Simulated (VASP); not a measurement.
A run of VASP 6.6.1 is set up as follows.

File INCAR:

```
ALGO = Normal
EDIFF = 1E-6
ENCUT = 750
GGA = PS
GGA_COMPAT = False
ISIF = 2
ISMEAR = -1
LASPH = True
LCHARG = False
LREAL = False
LWAVE = False
NBANDS = 9
NELM = 120
PREC = Accurate
SIGMA = 0.05
```

KPOINTS

```
k-points
0
Gamma
  11 11 11
```

POSCAR

```
LiH
1.0
    0.0000000000      2.0092229770      2.0092229770
    2.0092229770      0.0000000000      2.0092229770
    2.0092229770      2.0092229770      0.0000000000
Li H
1 1
Direct
    0.0000000000      0.0000000000      0.0000000000
    0.5000000000      0.5000000000      0.5000000000
```

Potentials or basis: VASP PAW PBE potentials, release 64 (Li_sv, H).

Launch:

```sh
$ cat potpaw_PBE.64/Li_sv/POTCAR potpaw_PBE.64/H/POTCAR > POTCAR
$ mpirun -np 1 vasp_std > vasp.out
```

**Question.** Estimate the band gap on the k mesh.

**Answer.** 2.95 eV.

**Question.** What does it give for the pressure?

**Answer.** -1.1 GPa.

Caveat: the PAW data sets were made with another functional, which shifts forces and pressure a little; an odd mesh through Γ misses points on the zone boundary, where band edges can lie.

Timing: the PBEsol single point behind this (2 atoms in its input) needed 21 s of wall time on one MPI rank of Intel Xeon 8259CL. The host was shared with other jobs.
